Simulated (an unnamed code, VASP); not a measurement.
**One calculation of MgReP3, two programs**

INCAR

```
SYSTEM = MgReP3
  PREC = Accurate
  ENCUT = 840
  EDIFF = 1E-7
  ISMEAR = 0
  SIGMA = 0.2
  LREAL = .FALSE.
  LASPH = .TRUE.
  NELM = 120
  ALGO = Normal
  ISIF = 3
  LWAVE = .FALSE.
  LCHARG = .FALSE.
  GGA = PE
  IBRION = 2
  NSW = 36
  EDIFFG = -0.08
  GGA_COMPAT = .FALSE.
  NELMIN = 4
```

Contents of KPOINTS:

```
Automatic mesh
0
G
  4 4 4
  0 0 0
```

Contents of POSCAR:

```
MgReP3
1.0
    3.4795105600     -3.8631120500      0.0000000000
    3.4795105600      3.8631120500      0.0000000000
   -2.1302309800      0.0000000000      4.0310342900
Mg Re P
1 1 3
Direct
    0.5000000000      0.5000000000      0.0000000000
    0.0000000000      0.0000000000      0.0000000000
    0.6668966300      0.3331033700      0.5000000000
    0.3331033700      0.6668966300      0.5000000000
    0.0000000000      0.0000000000      0.5000000000
```

Input for the unnamed code:

```yaml
crystal:
  lattice:
    - [3.47951056, -3.86311205, 0.0]
    - [3.47951056, 3.86311205, 0.0]
    - [-2.13023098, 0.0, 4.03103429]
  atoms:
    - { symbol: Mg, position: [0.5, 0.5, 0.0] }
    - { symbol: Re, position: [0.0, 0.0, 0.0] }
    - { symbol: P, position: [0.66689663, 0.33310337, 0.5] }
    - { symbol: P, position: [0.33310337, 0.66689663, 0.5] }
    - { symbol: P, position: [0.0, 0.0, 0.5] }
basis:
  ecutwfc: 420
kpoints:
  mp_grid: { grid: [4, 4, 4] }
hamiltonian:
  xc: pbe
scf:
  occupations: { method: gaussian, width: 0.2 }
  lower_state_search: "off"
output:
  forces: true
  stress: true
  eigenvalues: true
relax:
  adjacent_minimum: "off"
  f_tol: 0.08
  max_steps: 16
  cell: { stress_tol: 0.8 }
```

Alike in both runs: task relaxation of cell and atoms; functional PBE; k mesh 4 × 4 × 4; occupations gaussian, width 0.2 eV; no spin polarisation.

|  | VASP | unnamed code |
| --- | --- | --- |
| version | VASP 6.6.1 | unnamed code |
| potentials or method | VASP PAW PBE potentials, release 64 (Mg_sv, Re_sv_GW, P) | scalar-relativistic, plane waves, PAW |
| plane-wave cutoff (eV) | 840 | 420 |
| valence electrons in the cell | 40 | 40 |

```csv
,VASP,unnamed code,unnamed code less VASP
"gap on the k mesh at the Fermi level, each at its own relaxed structure (eV)",none,none,-
relaxed volume (Å³/atom),16.09,16.14,+0.049
relaxed length of the cell vector where the two differ most in proportion (Å),4.866,4.885,+0.0195
```

A gap of «none» marks a metal or a gap that the smearing closes.

The k mesh is coarse, so the values compare programs but aren't converged. Neither program's run includes spin-orbit coupling. Noted on VASP's run: the volume moved by over 15 %.

How long it took:

- unnamed code: 45 s of wall time on 1 thread of an Arm Neoverse V1, started by `dft run input.yaml --threads 1 --pin off --max-ram 2560MiB --backend cpu --events-out ev --progress --plain --runs-dir out`.

Each time is that of a single run on a host shared with other jobs, which can slow it. The unnamed code's time covers its whole relaxation, of 10 steps. The unnamed code was a development build.
